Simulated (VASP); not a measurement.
# Pt: single point with LDA

Pt:

```xyz
1
Lattice="0.0000 1.9474 1.9474 1.9474 0.0000 1.9474 1.9474 1.9474 0.0000" Properties=species:S:1:pos:R:3 pbc="T T T"
Pt    0.0000    0.0000    0.0000
```

| Quantity | Value |
| --- | --- |
| Program | VASP 6.6.1 |
| Task | single point |
| Functional | LDA |
| Potentials or basis | VASP PAW LDA potentials, release 64 (Pt) |
| Cutoff | 500 eV |
| k mesh | 14 × 14 × 14 |
| Occupations | fermi-dirac, width 0.1 eV |
| Spin | no spin polarisation |
| Dipole correction | no |
| Further INCAR settings | ALGO = Normal; EDIFF = 1e-06; NBANDS = 11 |

```json
{
  "Pressure": "0.8 GPa",
  "Band gap on the k mesh": "zero (bands 5 and 6 overlap by 2.32 eV)"
}
```

Levels at points of the mesh, in eV from the Fermi level:
```csv
k point,band 1,band 2,band 3,band 4,band 5,band 6,band 7,band 8,band 9,band 10
"(0.00, 0.00, 0.00)",-10.49,-3.95,-3.95,-3.95,-1.68,-1.68,14.55,19.59,19.59,19.59
"(0.50, 0.00, 0.00)",-7.59,-4.01,-4.01,-0.57,0.05,0.05,5.99,14.13,19.03,19.03
"(0.50, 0.50, 0.00)",-7.34,-6.88,0.03,0.51,0.51,1.72,9.09,11.40,11.40,20.46
```

Wall time 9.9 s on 1 thread of Intel Xeon 8481C, with other jobs on the host, peak memory 0.13 GiB.

Caveat: spin-orbit coupling is left out, which moves the levels of the heavy elements.
